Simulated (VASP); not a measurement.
Input of a VASP 6.6.1 run:

Contents of INCAR:

```
PREC = Accurate ; ENCUT = 520
EDIFF = 1E-6 ; ISMEAR = -1
SIGMA = 0.05 ; LREAL = F
LASPH = T ; NELM = 80
ALGO = Normal ; ISIF = 2
LWAVE = F ; LCHARG = F
GGA = B5 ; ALDAX = 1.0
AGGAX = 1.0 ; AGGAC = 1.0
ALDAC = 0.0 ; NBANDS = 44
```

Contents of KPOINTS:

```
Automatic mesh
0
Gamma
  6 6 6
```

File POSCAR:

```
SiO2
1.0
   -2.6513851066      4.8698448600      4.4693886475
    2.6513851066     -4.8698448600      4.4693886475
    2.6513851066      4.8698448600     -4.4693886475
Si O
4 8
Direct
    0.2594037945      0.8462073278      0.4131964666
    0.0669891388      0.1537926722      0.9131964666
    0.7405962055      0.1537926722      0.5868035334
    0.9330108612      0.8462073278      0.0868035334
    0.5000000000      0.0000000000      0.5000000000
    0.0000000000      0.0000000000      0.0000000000
    0.7972422514      0.0000000000      0.2972422514
    0.2027577486      0.5000000000      0.2027577486
    0.2027577486      0.0000000000      0.7027577486
    0.7972422514      0.5000000000      0.7972422514
    0.8634025860      0.1134025860      0.7500000000
    0.1365974140      0.8865974140      0.2500000000
```

Potentials or basis: VASP PAW PBE potentials, release 64 (Si, O).

Run with:

```console
$ cat potpaw_PBE.64/Si/POTCAR potpaw_PBE.64/O/POTCAR > POTCAR
$ mpirun -np 1 vasp_std > vasp.out
```

**Question.** What does it give for the largest force?

**Answer.** 0.044 eV/Å.

**Question.** Estimate the pressure.

**Answer.** 0.5 GPa.

**Question.** Estimate the band gap on the k mesh.

**Answer.** 5.41 eV.

Forces on the atoms (eV/Å):
```
Si   0.000  0.037  0.024
Si   0.000  0.037 -0.024
Si   0.000 -0.037 -0.024
Si   0.000 -0.037  0.024
O    0.000  0.000  0.000
O    0.000  0.000  0.000
O    0.000 -0.021  0.000
O    0.000  0.021  0.000
O    0.000  0.021  0.000
O    0.000 -0.021  0.000
O    0.000  0.000 -0.020
O    0.000  0.000  0.020
```

Caveat: the PAW data sets were made with another functional, which shifts forces and pressure a little. A k mesh can miss the band edges.

Time and hardware: the BLYP single point behind this (12 atoms in its input) took 20 min on one MPI rank of Intel Xeon Platinum 8259CL (Skylake/Cascade Lake). The host was shared with other jobs, which can slow a run.
